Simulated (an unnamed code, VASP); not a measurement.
# Ga4SbAs3: VASP beside the unnamed code

The input INCAR:

```
SYSTEM = Ga4SbAs3
PREC = Accurate
ENCUT = 500
EDIFF = 1E-6
ISMEAR = 0
SIGMA = 0.1
LREAL = .FALSE.
LASPH = .TRUE.
NELM = 120
ALGO = Normal
ISIF = 2
LWAVE = .FALSE.
LCHARG = .TRUE.
GGA = CA
LELF = .TRUE.
LVHAR = .TRUE.
NBANDS = 46
GGA_COMPAT = .FALSE.
```

The input KPOINTS:

```
Automatic mesh
0
G
  6 6 4
  0 0 0
```

Contents of POSCAR:

```
Ga4SbAs3
1.0
   -2.8818750000      2.8818750000      0.0000000000
   -2.8818750000     -5.7637500000      2.8818750000
    2.8818750000      2.8818750000      5.7637500000
Ga Sb As
4 1 3
Direct
    0.0000000000      0.0000000000      0.0000000000
    0.7500000000      0.5000000000      0.2500000000
    0.5000000000      0.0000000000      0.5000000000
    0.2500000000      0.5000000000      0.7500000000
    0.1875000000      0.3750000000      0.0625000000
    0.9375000000      0.8750000000      0.3125000000
    0.6875000000      0.3750000000      0.5625000000
    0.4375000000      0.8750000000      0.8125000000
```

Input for the unnamed code:

```yaml
crystal:
  lattice:
    - [-2.881875, 2.881875, 0.0]
    - [-2.881875, -5.76375, 2.881875]
    - [2.881875, 2.881875, 5.76375]
  atoms:
    - { symbol: Ga, position: [0.0, 0.0, 0.0] }
    - { symbol: Ga, position: [0.75, 0.5, 0.25] }
    - { symbol: Ga, position: [0.5, 0.0, 0.5] }
    - { symbol: Ga, position: [0.25, 0.5, 0.75] }
    - { symbol: Sb, position: [0.1875, 0.375, 0.0625] }
    - { symbol: As, position: [0.9375, 0.875, 0.3125] }
    - { symbol: As, position: [0.6875, 0.375, 0.5625] }
    - { symbol: As, position: [0.4375, 0.875, 0.8125] }
basis:
  ecutwfc: 420
kpoints:
  mp_grid: { grid: [6, 6, 4] }
hamiltonian:
  xc: lda
  pseudopotentials: { kind: paw, paw: { folder: soft_1 } }
scf:
  occupations: { method: gaussian, width: 0.1 }
output:
  forces: true
  stress: true
  eigenvalues: true
```

Alike in both runs: task single point; functional LDA; k mesh 6 × 6 × 4; occupations gaussian, width 0.1 eV; no spin polarisation.

```csv
,VASP,unnamed code
version,VASP 6.6.1,unnamed code
potentials or method,"VASP PAW LDA potentials, release 64 (Ga_d, Sb, As)","scalar-relativistic, plane waves, PAW"
plane-wave cutoff (eV),500,420
valence electrons in the cell,72,112
```

|  | VASP | unnamed code | unnamed code less VASP |
| --- | --- | --- | --- |
| pressure (GPa) | -0.8 | -1.1 | -0.26 |
| traceless stress, the component that is largest in VASP (GPa) | -0.13 | -0.13 | +0.003 |
| rms of the force components (eV/Å) | 0.472 | 0.466 | -0.0061 |

The unnamed code warns that its potentials were made for another functional, while VASP's fit it. LDA's correlation is that of Perdew and Zunger in VASP and of Perdew and Wang (1992) in the unnamed code. Atom by atom the forces differ by 0.006 eV/Å (rms over components). VASP's potentials hold 72 valence electrons a cell and the unnamed code's 112, so a difference there can come from the potentials and not from the codes.

Neither program's run includes spin-orbit coupling.

Time and hardware:

- unnamed code: 9 s of wall time on 4 threads of an Intel Xeon 6975P-C (Granite Rapids), started by `dft run input.yaml --threads 4 --pin off --max-ram 12288MiB --backend cpu --events-out ev --progress --plain --runs-dir out`.

Each run was timed once on a shared host, so it is rough. A time includes anything else that the run computed. The unnamed code was a development build.
